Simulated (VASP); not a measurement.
# Ga16As15 (a cell with a defect) in VASP: relaxation of the atoms with PBE

Aim: the relaxation of the atoms of Ga16As15 (a cell with a defect) with PBE.

Everything below comes from runs of VASP 6.6.1. Logs are shortened: lines on timing, memory, paths and dates and some standing lists are left out, and cuts for length are marked.

### Step 1. The cell of the first run

The cell holds a defect, 31 atoms: a = 9.812 Å, b = 9.812 Å, c = 9.812 Å, α = 109.47°, β = 109.47°, γ = 109.47°.

### Step 2. Relaxation of the atoms, PBE

File INCAR:

```
PREC = Accurate
ENCUT = 450
EDIFF = 1E-7
ISMEAR = -1
SIGMA = 0.01
LREAL = Auto
LASPH = T
NELM = 120
ALGO = Normal
ISIF = 2
LWAVE = F
LCHARG = F
GGA = PE
IBRION = 2
NSW = 90
EDIFFG = -0.02
NELECT = 280.0
GGA_COMPAT = F
NELMIN = 4
```

File KPOINTS:

```
regular mesh
0
Gamma
  1 1 1
```

File POSCAR:

```
Ga16As15
1.0
   -5.6649742000      5.6649742000     -5.6649742000
    5.6649742000      5.6649742000      5.6649742000
    5.6649742000     -5.6649742000     -5.6649742000
Ga As
16 15
Direct
    0.0000000000      0.0000000000      0.0000000000
    0.0000000000      0.2500000000      0.7500000000
   -0.0052460200      0.4963051500      0.4923914900
    0.0018540000      0.7705641300      0.2597280600
    0.2500000000      0.0000000000      0.7500000000
    0.2805559900      0.2527032300      0.4645294200
    0.2500000000      0.5000000000      0.2500000000
    0.2557505900      0.7701713700      0.0057774400
    0.4957149100     -0.0237630500      0.4999212200
    0.5000000000      0.2500000000      0.2500000000
    0.4883258900      0.4962319900     -0.0016198000
    0.4844103500      0.7350819000      0.7421409400
    0.7509947100      0.0092117800      0.2486674300
    0.7151023700      0.2528738400     -0.0003358100
    0.7721401000      0.5291347900      0.7762056500
    0.7379265100      0.7348241700      0.4878176600
    0.2500000000      0.2500000000      1.2500000000
    0.0218040700      0.2526903700      0.4718942900
   -0.0215103000      0.5031267200      0.2376165500
    0.0198760600      0.7929110700      0.0236888000
    0.2627376200      0.0119055200      0.5102706700
    0.2335298200      0.5026898900     -0.0178755300
    0.2404343400      0.7524506400      0.7442427200
    0.5063732700      0.0116089200      0.2667123000
    0.4681822400      0.2525869300      0.0253772300
    0.5035006100      0.4934453000      0.7510065400
    0.4796307400      0.7123867000      0.4834628200
    0.7284531500      0.0025996500     -0.0127264800
    0.7479688900      0.2526831200      0.7516867400
    0.7474206300      0.4935415000      0.5076125800
    0.7402617800      0.7527532300      0.2440565400
```

Potentials or basis: VASP PAW PBE potentials, release 64 (Ga_d, As).

The run is started by

```sh
$ cat potpaw_PBE.64/Ga_d/POTCAR potpaw_PBE.64/As/POTCAR > POTCAR
$ mpirun -np 1 vasp_gam > vasp.out
```

OUTCAR:

```text
PREC = Accurate
   ENCUT = 450
   EDIFF = 1E-7
   ISMEAR = -1
   LREAL = Auto
   LASPH = T
   NELM = 120
   ISIF = 2
   GGA = PE
   IBRION = 2
   NSW = 90
   EDIFFG = -0.02
   NELECT = 280.0
   NELMIN = 4

 ion  position               nearest neighbor table
   1  0.000  0.000  0.000-  20 2.18  17 2.45  28 2.63
   2  0.000  0.250  0.750-  22 2.36  29 2.49  18 2.82
   3  0.995  0.496  0.492-  18 2.44  23 2.47  30 2.47  19 2.48
   4  0.002  0.771  0.260-  20 2.46  31 2.46  21 2.47  19 2.48
   5  0.250  0.000  0.750-  23 2.38  21 2.44  25 2.48
   6  0.281  0.253  0.465-  17 2.01  26 2.51  21 2.51  18 2.56
   7  0.250  0.500  0.250-  27 2.22  17 2.45  22 2.59  19 2.64
   8  0.256  0.770  0.006-  20 2.45  23 2.46  24 2.47  22 2.48
   9  0.496  0.976  0.500-  21 2.45  24 2.46  27 2.49  29 2.56
  10  0.500  0.250  0.250-  25 2.13  24 2.42  30 2.45  17 2.45
  11  0.488  0.496  0.998-  25 2.44  31 2.47  26 2.47  22 2.48
  12  0.484  0.735  0.742-  27 2.46  23 2.46  26 2.47  28 2.48
  13  0.751  0.009  0.249-  18 2.44  31 2.47  24 2.47  28 2.48
  14  0.715  0.253  1.000-  19 2.47  28 2.47  25 2.52  29 2.56
  15  0.772  0.529  0.776-  26 2.45  30 2.46  20 2.49  29 2.56
  16  0.738  0.735  0.488-  27 2.45  31 2.46  30 2.47
  17  0.250  0.250  0.250-   6 2.01   1 2.45   7 2.45  10 2.45
  18  0.022  0.253  0.472-   3 2.44  13 2.44   6 2.56   2 2.82
  19  0.978  0.503  0.238-  14 2.47   3 2.48   4 2.48   7 2.64
  20  0.020  0.793  0.024-   1 2.18   8 2.45   4 2.46  15 2.49
  21  0.263  0.012  0.510-   5 2.44   9 2.45   4 2.47   6 2.51
  22  0.234  0.503  0.982-   2 2.36  11 2.48   8 2.48   7 2.59
  23  0.240  0.752  0.744-   5 2.38  12 2.46   8 2.46   3 2.47
  24  0.506  0.012  0.267-  10 2.42   9 2.46   8 2.47  13 2.47
  25  0.468  0.253  0.025-  10 2.13  11 2.44   5 2.48  14 2.52
  26  0.504  0.493  0.751-  15 2.45  12 2.47  11 2.47   6 2.51
  27  0.480  0.712  0.483-   7 2.22  16 2.45  12 2.46   9 2.49
  28  0.728  0.003  0.987-  14 2.47  13 2.48  12 2.48   1 2.63
  29  0.748  0.253  0.752-   2 2.49  14 2.56   9 2.56  15 2.56
  30  0.747  0.494  0.508-  10 2.45  15 2.46  16 2.47   3 2.47
  31  0.740  0.753  0.244-   4 2.46  16 2.46  13 2.47  11 2.47

  LATTYP: Found a body centered cubic cell.
 ALAT       =    11.3299484000

  Lattice vectors:

 A1 = (  -5.6649742000,   5.6649742000,  -5.6649742000)
 A2 = (   5.6649742000,   5.6649742000,   5.6649742000)
 A3 = (   5.6649742000,  -5.6649742000,  -5.6649742000)

Analysis of symmetry for initial positions (statically):
=====================================================================
 Subroutine PRICEL returns:
 Original cell was already a primitive cell.

 Routine SETGRP: Setting up the symmetry group for a
 body centered cubic supercell.

 Subroutine GETGRP returns: Found  1 space group operations
 (whereof  1 operations were pure point group operations)
 out of a pool of 48 trial point group operations.

The static configuration has the point symmetry C_1 .

Analysis of symmetry for dynamics (positions and initial velocities):
=====================================================================
 Subroutine PRICEL returns:
 Original cell was already a primitive cell.

 Routine SETGRP: Setting up the symmetry group for a
 body centered cubic supercell.

 Subroutine GETGRP returns: Found  1 space group operations
 (whereof  1 operations were pure point group operations)
 out of a pool of 48 trial point group operations.

The dynamic configuration has the point symmetry C_1 .

 Subroutine INISYM returns: Found  1 space group operations
 (whereof  1 operations are pure point group operations),
 and found     1 'primitive' translations

----------------------------------------------------------------------------------------

                                     Primitive cell

  volume of cell :     727.1999

  direct lattice vectors                    reciprocal lattice vectors
    -5.664974200  5.664974200 -5.664974200     0.000000000  0.088261655 -0.088261655
     5.664974200  5.664974200  5.664974200     0.088261655  0.088261655  0.000000000
     5.664974200 -5.664974200 -5.664974200     0.088261655  0.000000000 -0.088261655

  length of vectors
     9.812023138  9.812023138  9.812023138     0.124820830  0.124820830  0.124820830

  position of ions in fractional coordinates (direct lattice)
[... 79 lines left out ...]
     0.088261655  0.000000000 -0.088261655     0.000000000  0.000000000  1.000000000

  Length of vectors
     0.124820830  0.124820830  0.124820830

  Shift w.r.t. Gamma in fractional coordinates (k-lattice)
     0.000000000  0.000000000  0.000000000

 Subroutine IBZKPT returns following result:
 ===========================================

 Found      1 irreducible k-points:

 Following reciprocal coordinates:
            Coordinates               Weight
  0.000000  0.000000  0.000000      1.000000
   k-points           NKPTS =      1   k-points in BZ     NKDIM =      1   number of bands    NBANDS=    168
   number of dos      NEDOS =    301   number of ions     NIONS =     31
   total plane-waves  NPLWV = 343000
   dimension x,y,z NGX =    70 NGY =   70 NGZ =   70
   dimension x,y,z NGXF=   140 NGYF=  140 NGZF=  140
   ions per type =              16  15
   NGX,Y,Z   is equivalent  to a cutoff of  11.86, 11.86, 11.86 a.u.
   NGXF,Y,Z  is equivalent  to a cutoff of  23.72, 23.72, 23.72 a.u.
 SYSTEM =  unknown system
   PREC   = accura    normal or accurate (medium, high low for compatibility)
   ISTART =      0    job   : 0-new  1-cont  2-samecut
   ICHARG =      2    charge: 1-file 2-atom 10-const
   ISPIN  =      1    spin polarized calculation?
   LNONCOLLINEAR =      F non collinear calculations
   LSORBIT =      F    spin-orbit coupling
   LASPH  =      T    aspherical Exc in radial PAW
   ENCUT  =  450.0 eV  33.07 Ry    5.75 a.u.  16.97 16.97 16.97*2*pi/ulx,y,z
   NELM   =    120;   NELMIN=  4; NELMDL= -5     # of ELM steps
   EDIFF  = 0.1E-06   stopping-criterion for ELM
   LREAL  =      T    real-space projection
   EDIFFG = -.2E-01   stopping-criterion for IOM
   NSW    =     90    number of steps for IOM
   IBRION =      2    ionic relax: 0-MD 1-quasi-New 2-CG
   NFREE  =      1    steps in history (QN), initial steepest desc. (CG)
   ISIF   =      2    stress and relaxation
   ISYM   =      2    0-nonsym 1-usesym 2-fastsym
   POTIM  = 0.5000    time-step for ionic-motion
   TEBEG  =    0.0;   TEEND  =   0.0 temperature during run
   PSTRESS=    0.0 pullay stress
   NELECT =     280.0000    total number of electrons
   NUPDOWN=      -1.0000    fix difference up-down
   EMIN   =  10.00;   EMAX   =-10.00  energy-range for DOS
   EFERMI =   0.00;   METHOD = LEGACY
   ISMEAR =    -1;   SIGMA  =   0.01  broadening in eV -4-tet -1-fermi 0-gaus
   EFERMI_NEDOS =   21; number of points for ismear=-14 and -15
   IALGO  =     38    algorithm
   IMIX   =      4    mixing-type and parameters
     AMIX     =   0.40;   BMIX     =  1.00
     AMIX_MAG =   1.60;   BMIX_MAG =  1.00
  volume/ion in A,a.u.               =      23.46       158.30
  Fermi-wavevector in a.u.,A,eV,Ry     =   1.190994  2.250652 19.299411  1.418467
  Thomas-Fermi vector in A             =   2.327066
   LORBIT       =      0    0 simple, 1 ext, 2 COOP (PROOUT), +10 PAW based schemes
   GGA     = PE    functional components
   LHFCALC =     F    Hartree Fock is set to
   AEXX    =    0.0000 exact exchange contribution
   IVDW    =     0    specifies the selected vdW correction
   LEPSILON=     F    determine dielectric tensor
   LRPA    =     F    only Hartree local field effects (RPA)
 conjugate gradient relaxation of ions
 non-spin polarized calculation
  energy-cutoff  :      450.00
  volume of cell :      727.20
 maximum number of plane-waves:      7854
 NGX is ok and might be reduce to    70
   NGX = 33   NGY = 33   NGZ = 33

--------------------------------------- Ionic step        1  -------------------------------------------

 number of electron     280.0000040 magnetization

 Free energy of the ion-electron system (eV)
  ---------------------------------------------------
  ext. energy  EPLUGINS =         0.00000000
  ---------------------------------------------------
  free energy    TOTEN  =      -129.19265329 eV

  energy without entropy =     -129.16794161  energy(sigma->0) =     -129.18029745

------------------------ aborting loop because EDIFF is reached ----------------------------------------

  FORCE on cell =-STRESS in cart. coord.  units (eV):
  Direction    XX          YY          ZZ          XY          YZ          ZX
  --------------------------------------------------------------------------------------
  -------------------------------------------------------------------------------------
  Total       -9.9425204     -5.7825759     -0.7707671      0.5860240      8.3146695     -7.8075912
  in kB      -21.9055052    -12.7402550     -1.6981653      1.2911366     18.3190004    -17.2017982
  external PRESSURE =     -12.1146418 kB  Pullay stress =       0.0000000 kB
[... 176 lines left out ...]
  FREE ENERGIE OF THE ION-ELECTRON SYSTEM (eV)
  ---------------------------------------------------
  free  energy   TOTEN  =      -131.9728796754 eV

  energy  without entropy=     -131.9569286123  energy(sigma->0) =     -131.96490414

[... ionic steps 4 to 28 ...]

--------------------------------------- Ionic step       29  -------------------------------------------

 number of electron     280.0000005 magnetization

------------------------ aborting loop because EDIFF is reached ----------------------------------------
[... 125 lines left out ...]
--------------------------------------- Ionic step       31  -------------------------------------------

 number of electron     280.0000007 magnetization

 Free energy of the ion-electron system (eV)
  ---------------------------------------------------
  ext. energy  EPLUGINS =         0.00000000
  ---------------------------------------------------
  free energy    TOTEN  =      -133.31077619 eV

  energy without entropy =     -133.30716042  energy(sigma->0) =     -133.30896831

 E-fermi :   3.3474     XC(G=0):  -9.3499

 val. band max:        3.3066127838   @ k =   0.0000   0.0000   0.0000
 cond. band min:       3.3876219763   @ k =   0.0000   0.0000   0.0000
 fundamental gap:      0.0810091926
 Fermi energy:         3.3473997806

 k-point     1 :       0.0000    0.0000    0.0000
  band No.  band energies     occupation
      1     -11.3958      2.00000
      2     -11.3846      2.00000
      3     -11.3797      2.00000
      4     -11.3619      2.00000
      5     -11.3588      2.00000
      6     -11.3386      2.00000
[... 144 lines left out ...]
    151       5.6138      0.00000
    152       6.3508      0.00000
 [bands above 152 left out]

------------------------ aborting loop because EDIFF is reached ----------------------------------------

  FORCE on cell =-STRESS in cart. coord.  units (eV):
  Direction    XX          YY          ZZ          XY          YZ          ZX
  --------------------------------------------------------------------------------------
  -------------------------------------------------------------------------------------
  Total      -19.8631027    -21.1687760    -17.2619619      5.9506375     -1.7585792      1.5733431
  in kB      -43.7626760    -46.6393544    -38.0318049     13.1105309     -3.8745273      3.4664123
  external PRESSURE =     -42.8112785 kB  Pullay stress =       0.0000000 kB
[... 46 lines left out ...]
  FREE ENERGIE OF THE ION-ELECTRON SYSTEM (eV)
  ---------------------------------------------------
  free  energy   TOTEN  =      -133.3107761905 eV

  energy  without entropy=     -133.3071604207  energy(sigma->0) =     -133.30896831

 reached required accuracy - stopping structural energy minimisation
```

Run time: 85 min. Hardware: 1 thread of Intel Xeon Platinum 8488C (Sapphire Rapids), shared host; peak memory 0.76 GiB.

What came out:

```yaml
Free_energy: -133.3108 eV
Energy_gained_by_relaxing: 132.8 meV/atom
Ionic_steps: 31
Largest_force_after_relaxing: 0.020 eV/Å
```

Forces on the atoms (eV/Å):
```
Ga   0.011 -0.001  0.002
Ga   0.000  0.006 -0.011
Ga   0.006 -0.003  0.006
Ga   0.010 -0.003 -0.005
Ga  -0.008  0.008  0.009
Ga  -0.008  0.002  0.006
Ga  -0.015  0.003 -0.003
Ga   0.009  0.014  0.010
Ga   0.000  0.004 -0.014
Ga  -0.009 -0.001  0.012
Ga   0.009 -0.003 -0.013
Ga   0.004 -0.004  0.002
Ga   0.003  0.002 -0.009
Ga   0.011 -0.003 -0.001
Ga  -0.011 -0.001 -0.007
Ga   0.003 -0.012 -0.008
As   0.000  0.010 -0.002
As  -0.003  0.004  0.001
As  -0.003  0.005  0.009
As  -0.001 -0.009  0.003
As   0.005 -0.001 -0.006
As   0.011 -0.001  0.012
As   0.000 -0.006  0.008
As   0.007 -0.001  0.010
As   0.006  0.004 -0.013
As   0.003  0.011  0.006
As  -0.009 -0.003 -0.002
As  -0.011  0.009  0.008
As  -0.008 -0.011 -0.001
As  -0.010 -0.013  0.005
As   0.001 -0.006 -0.009
```

Step by step:
| step | energy change (eV) | largest force (eV/Å) | pressure (GPa) |
| --- | --- | --- | --- |
| 1 | 0.0000 | 7.9620 | -1.21 |
| 2 | -2.6390 | 1.8316 | -2.51 |
| 3 | -2.7802 | 1.2739 | -2.59 |
| 4 | -2.7871 | 1.2713 | -2.59 |
| 5 | -3.2544 | 0.9398 | -2.90 |
| 6 | -3.4524 | 0.7154 | -3.09 |
| 7 | -3.6593 | 0.4369 | -3.30 |
| 8 | -3.7351 | 0.5490 | -3.49 |
| 9 | -3.8658 | 0.3817 | -3.71 |
| 10 | -3.9030 | 0.5064 | -3.89 |
| 11 | -3.9985 | 0.2404 | -4.11 |
| 12 | -4.0272 | 0.3226 | -4.31 |
| 13 | -4.0681 | 0.1290 | -4.45 |
| 14 | -4.0682 | 0.1294 | -4.45 |
| 15 | -4.0808 | 0.0950 | -4.44 |
| 16 | -4.0822 | 0.1206 | -4.43 |
| 17 | -4.0928 | 0.0747 | -4.41 |
| 18 | -4.0965 | 0.1133 | -4.38 |
| 19 | -4.1052 | 0.0692 | -4.34 |
| 20 | -4.1062 | 0.0970 | -4.32 |
| 21 | -4.1112 | 0.0410 | -4.28 |
| 22 | -4.1113 | 0.0506 | -4.28 |
| 23 | -4.1133 | 0.0366 | -4.26 |
| 24 | -4.1133 | 0.0424 | -4.26 |
| 25 | -4.1150 | 0.0362 | -4.25 |
| 26 | -4.1151 | 0.0374 | -4.25 |
| 27 | -4.1163 | 0.0229 | -4.25 |
| 28 | -4.1164 | 0.0302 | -4.26 |
| 29 | -4.1173 | 0.0247 | -4.27 |
| 30 | -4.1174 | 0.0283 | -4.27 |
| 31 | -4.1181 | 0.0196 | -4.28 |

Final structure:
```
Ga As
1.0
    -5.66497    5.66497   -5.66497
     5.66497    5.66497    5.66497
     5.66497   -5.66497   -5.66497
Ga As
16 15
Direct
  0.98727 0.99899 0.96353
  0.00634 0.23278 0.75678
  0.99588 0.49644 0.50359
  0.00065 0.75559 0.24540
  0.21976 0.00433 0.74311
  0.24611 0.24765 0.48841
  0.25332 0.50599 0.25409
  0.24710 0.75732 0.00079
  0.50112 0.00158 0.50677
  0.49115 0.24649 0.24461
  0.50548 0.51096 0.01205
  0.49122 0.75479 0.75322
  0.75439 0.00315 0.25427
  0.74134 0.24828 0.00022
  0.75005 0.49527 0.74996
  0.77395 0.77229 0.52796
  0.23718 0.24655 0.22939
  0.00101 0.24779 0.50643
  0.99518 0.50260 0.24752
  0.99199 0.75429 0.98663
  0.24572 0.00246 0.49676
  0.24723 0.50426 0.99715
  0.23477 0.75633 0.74412
  0.50002 0.00214 0.25089
  0.48495 0.25022 0.99075
  0.49422 0.50033 0.74582
  0.50812 0.75536 0.50545
  0.74413 0.00041 0.99552
  0.75587 0.24562 0.75101
  0.74283 0.50020 0.49532
  0.75783 0.76023 0.26474
```

Caveat: the k points lie up to 0.78 Å⁻¹ apart; the cell carries a net charge on a neutralising background, which shifts energy and pressure; the cell is charged against a uniform background, so pressure and absolute levels hang on convention.
